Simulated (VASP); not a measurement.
A run of VASP 6.6.1:

File INCAR:

```
PREC = Accurate
ENCUT = 520
EDIFF = 1E-6
ISMEAR = 0
SIGMA = 0.02
LREAL = False
LASPH = True
NELM = 80
ALGO = Normal
ISIF = 2
LWAVE = False
LCHARG = False
GGA = PE
NBANDS = 18
```

File KPOINTS:

```
regular mesh
0
Gamma
  9 9 4
```

The input POSCAR:

```
As
1.0
    3.6143957408      0.0000000000      0.0000000000
   -1.8071978704      3.1301585308      0.0000000000
    0.0000000000      0.0000000000     10.6399821304
As
4
Direct
    0.0000000000      0.0000000000      0.9372612293
    0.0000000000      0.0000000000      0.4372612293
    0.3333333333      0.6666666667      0.0677387707
    0.6666666667      0.3333333333      0.5677387707
```

Potentials or basis: VASP PAW PBE potentials, release 64 (As).

Launch:

```sh
$ cat potpaw_PBE.64/As/POTCAR > POTCAR
$ mpirun -np 1 vasp_std > vasp.out
```

Hardware: 1 thread of Intel(R) Xeon(R) Platinum 8488C (Sapphire Rapids), with other jobs on the host.

Problem. Estimate the wall time of this run.

Solution. Wall time 67 s on 1 thread of Intel(R) Xeon(R) Platinum 8488C (Sapphire Rapids), on a shared host, peak memory 0.26 GiB. Counts: scf iterations 13, k points 36.
